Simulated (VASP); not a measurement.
## Ba2TiO4: single point with PBEsol

Ba2TiO4:

```
Ba Ti O
1.0
     3.91651    0.00000    0.00000
     0.00000    3.91651    0.00000
     0.00000    0.00000   10.33106
Ba Ti O
2 1 4
Direct
  0.00000 0.00000 0.68774
  0.00000 0.00000 0.31226
  0.50000 0.50000 0.50000
  0.00000 0.50000 0.50000
  0.50000 0.50000 0.68996
  0.50000 0.50000 0.31004
  0.50000 0.00000 0.50000
```

| Quantity | Value |
| --- | --- |
| Program | VASP 6.6.1 |
| Task | single point |
| Functional | PBEsol |
| Potentials or basis | VASP PAW PBE potentials, release 64 (Ba_sv, Ti_sv, O) |
| Cutoff | 600 eV |
| k mesh | 8 × 8 × 4 |
| Occupations | gaussian, width 0.02 eV |
| Spin | no spin polarisation |

```yaml
Pressure: 1.2 GPa
Largest_force: 0.198 eV/Å
Band_gap_on_the_k_mesh: 1.95 eV
```

Forces on the atoms (eV/Å):
```
Ba   0.000  0.000  0.198
Ba   0.000  0.000 -0.198
Ti   0.000  0.000  0.000
O    0.000  0.000  0.000
O    0.000  0.000  0.052
O    0.000  0.000 -0.052
O    0.000  0.000  0.000
```

Stress tensor (GPa, compression positive):
```
1.36 0.00 0.00
0.00 1.36 0.00
0.00 0.00 0.86
```

Levels at points of the mesh, in eV from the valence-band top:
| k point | band 24 | band 25 | band 26 | band 27 | band 28 | band 29 | band 30 | band 31 | band 32 | band 33 |
| --- | --- | --- | --- | --- | --- | --- | --- | --- | --- | --- |
| (0.00, 0.00, 0.00) | -0.97 | -0.97 | -0.38 | 0.00 | 0.00 | 1.95 | 2.17 | 3.15 | 3.15 | 3.94 |
| (0.50, 0.00, 0.00) | -1.87 | -1.57 | -0.74 | -0.23 | -0.22 | 3.30 | 3.86 | 4.03 | 4.04 | 4.17 |
| (0.50, 0.50, 0.00) | -0.36 | -0.14 | -0.14 | -0.01 | -0.01 | 4.33 | 4.37 | 4.37 | 4.73 | 4.73 |
| (0.00, 0.00, 0.50) | -0.97 | -0.97 | -0.46 | 0.00 | 0.00 | 1.95 | 2.57 | 3.15 | 3.15 | 3.95 |
| (0.50, 0.00, 0.50) | -1.87 | -1.57 | -0.74 | -0.25 | -0.22 | 3.30 | 3.86 | 3.94 | 4.29 | 4.60 |
| (0.50, 0.50, 0.50) | -0.36 | -0.14 | -0.14 | -0.02 | -0.02 | 4.35 | 4.35 | 4.37 | 5.07 | 5.07 |

Run time: 8.2 min on 1 thread of Oxide Virtual Turin-like Processor (shared host), peak memory 0.43 GiB.

Caveat: the PAW data sets were made with another functional, which shifts forces and pressure a little; spin-orbit coupling is left out, which moves the levels of the heavy elements. A k mesh can miss the band edges.
